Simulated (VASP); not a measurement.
EuO (mix):

```xyz
2
Lattice="0.0000 2.5720 2.5720 2.5720 0.0000 2.5720 2.5720 2.5720 0.0000" Properties=species:S:1:pos:R:3 pbc="T T T"
Eu    0.0000    0.0000    0.0000
O     2.5720    2.5720    2.5720
```

- Program: VASP 6.6.1
- Task: relaxation of cell and atoms
- Functional: PBE
- Potentials or basis: VASP PAW PBE potentials, release 64 (Eu, O)
- Cutoff: 600 eV
- k mesh: 14 × 14 × 14
- Occupations: gaussian, width 0.1 eV
- Spin: collinear spin, ferromagnetic start
- Starting moments: [7.28, 0.0] μB

At the start: pressure -4.4 GPa; volume 17.01 Å³/atom.

Problem. Where does the relaxation end?

Solution. Over 3 steps the energy falls by 12.7 meV/atom and the volume is 16.14 Å³/atom (-5.1 %); space group Fm-3m (No. 225, to 0.05 Å); moment 6.94 μB per cell.

The path:
| step | energy change (eV) | largest force (eV/Å) | pressure (GPa) | volume (Å³) |
| --- | --- | --- | --- | --- |
| 1 | 0.0000 | 0.0000 | -4.43 | 34.03 |
| 2 | -0.0228 | 0.0000 | 1.68 | 31.76 |
| 3 | -0.0255 | 0.0000 | 0.02 | 32.29 |

Final structure:
```
Eu O
1.0
     0.00000    2.52733    2.52733
     2.52733    0.00000    2.52733
     2.52733    2.52733    0.00000
Eu O
1 1
Direct
  0.00000 0.00000 0.00000
  0.50000 0.50000 0.50000
```

Caveat: a cell with one magnetic atom can't hold antiferromagnetic order, which such compounds often take; without U or exact exchange the f levels are misplaced, which can close gaps and shift moments and volumes.

Cost: the PBE cell relaxation behind this (2 atoms in its input) took 7.5 min of wall time on one MPI rank of Intel Xeon 6975P-C (Granite Rapids). The command was `mpirun -np 1 vasp_std > vasp.out`. The host was shared with other jobs, which can slow a run.
